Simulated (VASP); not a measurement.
Here is a VASP 6.6.1 calculation.

Contents of INCAR:

```
PREC = Accurate
ENCUT = 500
EDIFF = 1E-6
ISMEAR = -1
SIGMA = 0.05
LREAL = F
LASPH = T
NELM = 120
ALGO = Normal
ISIF = 2
LWAVE = F
LCHARG = F
GGA = PS
IVDW = 12
NBANDS = 41
GGA_COMPAT = F
```

Contents of KPOINTS:

```
regular mesh
0
Gamma
  7 7 2
```

File POSCAR:

```
Hf5Pb
1.0
    3.1866360000      0.0000000000      0.0000000000
    0.0000000000      3.1866360000      0.0000000000
    0.0000000000      0.0000000000     13.4984900000
Hf Pb
5 1
Direct
    0.5000000000      0.5000000000      0.3344820000
    0.5000000000      0.5000000000      0.6655180000
    0.0000000000      0.0000000000      0.1759870000
    0.0000000000      0.0000000000      0.8240130000
    0.0000000000      0.0000000000      0.5000000000
    0.5000000000      0.5000000000      0.0000000000
```

Potentials or basis: VASP PAW PBE potentials, release 64 (Hf_pv, Pb_d).

Launch:

```bash
$ cat potpaw_PBE.64/Hf_pv/POTCAR potpaw_PBE.64/Pb_d/POTCAR > POTCAR
$ mpirun -np 1 vasp_std > vasp.out
```

Question: Predict the dispersion energy per atom.

Answer: -0.516 eV.

Question: What does it give for the largest force?

Answer: 0.205 eV/Å.

Question: Predict the pressure.

Answer: -6.8 GPa.

Stress tensor (GPa, compression positive):
```
-7.18  0.00  0.00
 0.00 -7.18  0.00
 0.00  0.00 -6.03
```

Caveat: the cell stands under tension; the PAW data sets were made with another functional, which shifts forces and pressure a little.

Cost: the PBEsol+D3(BJ) single point behind this (6 atoms in its input) needed 2.4 min of wall time on one MPI rank of Intel Xeon 8481C. The host was shared with other jobs.
